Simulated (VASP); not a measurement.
# In3GaAs4 (P-4m2) in VASP: single point with r2SCAN

Aim: the single point of In3GaAs4 with r2SCAN.

Everything below comes from runs of VASP 6.6.1. Logs are shortened: lines on timing, memory, paths and dates and some standing lists are left out, and cuts for length are marked.

## (1) The cell of the first run

The structure is tetragonal, space group P-4m2 (No. 115). The conventional cell has a = 4.237 Å, b = 4.237 Å, c = 12.029 Å, α = 90.00°, β = 90.00°, γ = 90.00°. Ga (site symmetry -4m2) has 4 As at 2.50 Å within 3.3 Å. Within 3.3 Å of As (site symmetry 2mm) lie 2 Ga at 2.50 Å and 2 In at 2.63 Å. As (site symmetry 2mm) has 4 In at 2.63 Å within 3.5 Å. Within 3.5 Å of In (site symmetry 2mm) lie 4 As at 2.63 Å. In (site symmetry -4m2) has 4 As at 2.63 Å within 3.5 Å.

## (2) Single point, r2SCAN

The input, POSCAR:

```
In3GaAs4
1.0
    4.2370617435      0.0000000000      0.0000000000
    0.0000000000      4.2370617435      0.0000000000
    0.0000000000      0.0000000000     12.0291059520
Ga As In
1 4 3
Direct
    0.0000000000      0.0000000000      0.0000000000
    0.0000000000      0.5000000000      0.1110217121
    0.5000000000      0.0000000000      0.3705680706
    0.0000000000      0.5000000000      0.6294319294
    0.5000000000      0.0000000000      0.8889782879
    0.5000000000      0.5000000000      0.2412264174
    0.0000000000      0.0000000000      0.5000000000
    0.5000000000      0.5000000000      0.7587735826
```

The input, INCAR.step1:

```
PREC = Accurate
ENCUT = 560
ISMEAR = -1
SIGMA = 0.02
LREAL = False
LASPH = True
NELM = 120
NBANDS = 66
GGA = PE
ALGO = Normal
EDIFF = 1E-5
LWAVE = True
LCHARG = False
GGA_COMPAT = False
```

The input, INCAR.step2:

```
PREC = Accurate
ENCUT = 560
EDIFF = 1E-6
ISMEAR = -1
SIGMA = 0.02
LREAL = False
LASPH = True
NELM = 120
ALGO = Normal
ISIF = 2
LWAVE = False
LCHARG = True
METAGGA = R2SCAN
LMIXTAU = True
LELF = True
LVHAR = True
NBANDS = 66
ISTART = 1
GGA_COMPAT = False
```

The input, KPOINTS:

```
regular mesh
0
Gamma
  6 6 2
```

Potentials or basis: VASP PAW PBE potentials, release 64 (Ga_d, As_d, In_d).

On the command line:

```sh
$ cat potpaw_PBE.64/Ga_d/POTCAR potpaw_PBE.64/As_d/POTCAR potpaw_PBE.64/In_d/POTCAR > POTCAR
$ cp INCAR.step1 INCAR
$ mpirun -np 1 vasp_std > vasp.out
$ cp INCAR.step2 INCAR
$ mpirun -np 1 vasp_std > vasp.out
```

OUTCAR:

```text
PREC = Accurate
   ENCUT = 560
   EDIFF = 1E-6
   ISMEAR = -1
   LREAL = False
   LASPH = True
   NELM = 120
   ISIF = 2
   METAGGA = R2SCAN
   ISTART = 1

 ion  position               nearest neighbor table
   1  0.000  0.000  0.000-   2 2.50   5 2.50   2 2.50   5 2.50
   2  0.000  0.500  0.111-   1 2.50   1 2.50   6 2.63   6 2.63
   3  0.500  0.000  0.371-   6 2.63   6 2.63   7 2.63   7 2.63
   4  0.000  0.500  0.629-   8 2.63   8 2.63   7 2.63   7 2.63
   5  0.500  0.000  0.889-   1 2.50   1 2.50   8 2.63   8 2.63
   6  0.500  0.500  0.241-   3 2.63   3 2.63   2 2.63   2 2.63
   7  0.000  0.000  0.500-   3 2.63   4 2.63   4 2.63   3 2.63
   8  0.500  0.500  0.759-   4 2.63   4 2.63   5 2.63   5 2.63

  LATTYP: Found a simple tetragonal cell.
 ALAT       =     4.2370617435
 C/A-ratio  =     2.8390206894

  Lattice vectors:

 A1 = (   4.2370617435,   0.0000000000,   0.0000000000)
 A2 = (   0.0000000000,   4.2370617435,   0.0000000000)
 A3 = (   0.0000000000,   0.0000000000,  12.0291059520)

Analysis of symmetry for initial positions (statically):
=====================================================================
 Subroutine PRICEL returns:
 Original cell was already a primitive cell.

 Routine SETGRP: Setting up the symmetry group for a
 simple tetragonal supercell.

 Subroutine GETGRP returns: Found  8 space group operations
 (whereof  8 operations were pure point group operations)
 out of a pool of 16 trial point group operations.

The static configuration has the point symmetry D_2d.

Analysis of symmetry for dynamics (positions and initial velocities):
=====================================================================
 Subroutine PRICEL returns:
 Original cell was already a primitive cell.

 Routine SETGRP: Setting up the symmetry group for a
 simple tetragonal supercell.

 Subroutine GETGRP returns: Found  8 space group operations
 (whereof  8 operations were pure point group operations)
 out of a pool of 16 trial point group operations.

The dynamic configuration has the point symmetry D_2d.

 Subroutine INISYM returns: Found  8 space group operations
 (whereof  8 operations are pure point group operations),
 and found     1 'primitive' translations

[... 101 lines left out ...]
   EDIFF  = 0.1E-05   stopping-criterion for ELM
   LREAL  =      F    real-space projection
   EDIFFG = 0.1E-04   stopping-criterion for IOM
   NSW    =      0    number of steps for IOM
   IBRION =     -1    ionic relax: 0-MD 1-quasi-New 2-CG
   NFREE  =      0    steps in history (QN), initial steepest desc. (CG)
   ISIF   =      2    stress and relaxation
   ISYM   =      2    0-nonsym 1-usesym 2-fastsym
   POTIM  = 0.5000    time-step for ionic-motion
   TEBEG  =    0.0;   TEEND  =   0.0 temperature during run
   PSTRESS=    0.0 pullay stress
   NELECT =     112.0000    total number of electrons
   NUPDOWN=      -1.0000    fix difference up-down
   EMIN   =  10.00;   EMAX   =-10.00  energy-range for DOS
   EFERMI =   0.00;   METHOD = LEGACY
   ISMEAR =    -1;   SIGMA  =   0.02  broadening in eV -4-tet -1-fermi 0-gaus
   EFERMI_NEDOS =   21; number of points for ismear=-14 and -15
   IALGO  =     38    algorithm
   IMIX   =      4    mixing-type and parameters
     AMIX     =   0.40;   BMIX     =  1.00
     AMIX_MAG =   1.60;   BMIX_MAG =  1.00
  volume/ion in A,a.u.               =      26.99       182.17
  Fermi-wavevector in a.u.,A,eV,Ry     =   1.315305  2.485566 23.538456  1.730028
  Thomas-Fermi vector in A             =   2.445497
   LORBIT       =      0    0 simple, 1 ext, 2 COOP (PROOUT), +10 PAW based schemes
   METAGGA = R2SCAN    functional components
   LHFCALC =     F    Hartree Fock is set to
   AEXX    =    0.0000 exact exchange contribution
   IVDW    =     0    specifies the selected vdW correction
   LEPSILON=     F    determine dielectric tensor
   LRPA    =     F    only Hartree local field effects (RPA)
 non-spin polarized calculation
  energy-cutoff  :      560.00
  volume of cell :      215.95
 maximum number of plane-waves:      6528
 NGX is ok and might be reduce to    36
   NGX = 17   NGY = 17   NGZ = 47

 number of electron     111.9999995 magnetization

 Free energy of the ion-electron system (eV)
  ---------------------------------------------------
  ext. energy  EPLUGINS =         0.00000000
  ---------------------------------------------------
  free energy    TOTEN  =      -141.18947033 eV

  energy without entropy =     -141.18929410  energy(sigma->0) =     -141.18938221

 E-fermi :   3.3719     XC(G=0): -10.1362

 val. band max:        3.2899022179   @ k =   0.0000   0.0000   0.0000
 cond. band min:       3.4394104199   @ k =   0.0000   0.0000   0.0000
 fundamental gap:      0.1495082020
 Fermi energy:         3.3719234782

 k-point     1 :       0.0000    0.0000    0.0000
  band No.  band energies     occupation
      1     -32.5064      2.00000
      2     -32.5060      2.00000
      3     -32.5059      2.00000
      4     -32.5059      2.00000
      5     -32.4970      2.00000
      6     -32.4970      2.00000
[... 1369 lines left out ...]
     65      11.0535      0.00000
     66      11.0535      0.00000

------------------------ aborting loop because EDIFF is reached ----------------------------------------

  FORCE on cell =-STRESS in cart. coord.  units (eV):
  Direction    XX          YY          ZZ          XY          YZ          ZX
  --------------------------------------------------------------------------------------
  -------------------------------------------------------------------------------------
  Total       -0.0081570     -0.0081570     -0.0379287      0.0000000      0.0000000      0.0000000
  in kB       -0.0605172     -0.0605172     -0.2813944      0.0000000      0.0000000      0.0000000
  external PRESSURE =      -0.1341429 kB  Pullay stress =       0.0000000 kB

 VOLUME and BASIS-vectors are now :
 -----------------------------------------------------------------------------
  energy-cutoff  :      560.00
  volume of cell :      215.95
      direct lattice vectors                 reciprocal lattice vectors
     4.237061743  0.000000000  0.000000000     0.236012610  0.000000000  0.000000000
     0.000000000  4.237061743  0.000000000     0.000000000  0.236012610  0.000000000
     0.000000000  0.000000000 12.029105952     0.000000000  0.000000000  0.083131698

 POSITION                                       TOTAL-FORCE (eV/Angst)
 -----------------------------------------------------------------------------------
      0.00000      0.00000      0.00000         0.000000     -0.000000     -0.000000
      0.00000      2.11853      1.33549         0.000000     -0.000000      0.002921
      2.11853      0.00000      4.45760         0.000000      0.000000      0.001367
      0.00000      2.11853      7.57150         0.000000     -0.000000     -0.001367
      2.11853      0.00000     10.69361         0.000000     -0.000000     -0.002921
      2.11853      2.11853      2.90174        -0.000000     -0.000000     -0.000736
      0.00000      0.00000      6.01455        -0.000000     -0.000000     -0.000000
      2.11853      2.11853      9.12737         0.000000     -0.000000      0.000736
 -----------------------------------------------------------------------------------
    total drift:                                0.000000      0.000000      0.000000

  FREE ENERGIE OF THE ION-ELECTRON SYSTEM (eV)
  ---------------------------------------------------
  free  energy   TOTEN  =      -141.1894703325 eV

  energy  without entropy=     -141.1892940963  energy(sigma->0) =     -141.18938221
```

OUTCAR.step1:

```text
PREC = Accurate
   ENCUT = 560
   ISMEAR = -1
   LREAL = False
   LASPH = True
   NELM = 120
[... 1617 lines left out ...]
      2.11853      2.11853      2.90174         0.000000      0.000000      0.002185
      0.00000      0.00000      6.01455         0.000000     -0.000000      0.000000
      2.11853      2.11853      9.12737         0.000000     -0.000000     -0.002185
 -----------------------------------------------------------------------------------
    total drift:                                0.000000      0.000000      0.000000

  FREE ENERGIE OF THE ION-ELECTRON SYSTEM (eV)
  ---------------------------------------------------
  free  energy   TOTEN  =       -31.2658350310 eV

  energy  without entropy=      -31.2649565464  energy(sigma->0) =      -31.26539579
```

OSZICAR.step1:

```text
N       E                     dE             d eps       ncg     rms          rms(c)
DAV:   1     0.152183688055E+04    0.15218E+04   -0.48687E+04  3888   0.702E+03
DAV:   2     0.349424076544E+03   -0.11724E+04   -0.11259E+04  2696   0.173E+03
DAV:   3     0.157239415140E+02   -0.33370E+03   -0.32165E+03  2640   0.337E+02
DAV:   4    -0.297820458837E+02   -0.45506E+02   -0.44339E+02  3124   0.127E+02
DAV:   5    -0.321297730825E+02   -0.23477E+01   -0.23281E+01  2956   0.330E+01    0.119E+01
DAV:   6    -0.313501086106E+02    0.77966E+00   -0.20203E+00  3440   0.135E+01    0.431E+00
DAV:   7    -0.312615991235E+02    0.88509E-01   -0.74352E-01  3814   0.410E+00    0.188E+00
DAV:   8    -0.312620370413E+02   -0.43792E-03   -0.82612E-02  3072   0.288E+00    0.496E-01
DAV:   9    -0.312650454269E+02   -0.30084E-02   -0.13009E-02  3326   0.860E-01    0.261E-01
DAV:  10    -0.312655446820E+02   -0.49926E-03   -0.23795E-03  3664   0.431E-01    0.217E-01
DAV:  11    -0.312658387117E+02   -0.29403E-03   -0.40018E-04  3102   0.105E-01    0.438E-02
DAV:  12    -0.312658350310E+02    0.36807E-05   -0.89694E-05  2576   0.583E-02
   1 F= -.31265835E+02 E0= -.31265396E+02  d E =-.878485E-03
```

Run time: 16 min. Hardware: 1 thread of Intel Xeon Platinum 8488C (Sapphire Rapids), shared host; peak memory 0.54 GiB.

Results:

| Property | Result |
| --- | --- |
| Free energy | -141.1895 eV |
| Pressure | 0.0 GPa |
| Band gap on the k mesh | 0.15 eV |

Forces in eV/Å, atoms in the order of the input:
```
Ga   0.000  0.000  0.000
As   0.000  0.000  0.003
As   0.000  0.000  0.001
As   0.000  0.000 -0.001
As   0.000  0.000 -0.003
In   0.000  0.000 -0.001
In   0.000  0.000  0.000
In   0.000  0.000  0.001
```

Caveat: semilocal functionals underestimate gaps, and a narrow one can read as zero; the PAW data sets were made with another functional, which shifts forces and pressure a little; spin-orbit coupling is left out, which moves the levels of the heavy elements.
